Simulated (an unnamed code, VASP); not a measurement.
## One calculation of W3C, two programs

```xyz
4
Lattice="2.7318 0.0000 0.0000 -0.9106 2.5755 0.0000 0.0000 0.0000 21.3159" Properties=species:S:1:pos:R:3 pbc="T T T"
W     0.9106    1.2878    4.0000
W     0.0000    0.0000    6.1580
W     0.9106    1.2878    8.3159
C     1.5176    2.1463   10.4559
```

Alike in both runs: task single point; functional PBEsol; k mesh 10 × 10 × 1; occupations gaussian, width 0.1 eV; no spin polarisation.

```csv
,VASP,unnamed code
version,VASP 6.6.1,unnamed code
potentials or method,"VASP PAW PBE potentials, release 64 (W_sv, C)","scalar-relativistic, plane waves, PAW"
plane-wave cutoff (eV),520,420
valence electrons in the cell,46,46
```

VASP gave:

| Property | Result |
| --- | --- |
| gap on the k mesh at the Fermi level (eV) | none |
| rms of the force components (eV/Å) | 1.484 |

Question: What did the unnamed code give for the same quantities?

Answer: gap on the k mesh at the Fermi level (eV): none; rms of the force components (eV/Å): 1.481.

VASP's potentials were made for PBE, not for PBEsol. Atom by atom the forces differ by 0.015 eV/Å (rms over components). A gap of «none» marks a metal or a gap that the smearing closes.

Spin-orbit coupling is off throughout.

Cost of the runs:

|  | VASP | unnamed code |
| --- | --- | --- |
| wall time | not given | 16 s |
| run on | 1 core | 1 thread |
| processor | Intel Xeon 8259CL | Intel Xeon Platinum 8375C (Ice Lake) |
| launch command | `mpirun -np 1 vasp_std > vasp.out` | `dft run input.yaml --threads 1 --pin off --max-ram 3072MiB --backend cpu --events-out ev --progress --plain --runs-dir out` |

Each time is that of a single run on a host shared with other jobs, which can slow it. A time includes anything else that the run computed. The unnamed code was a development build.
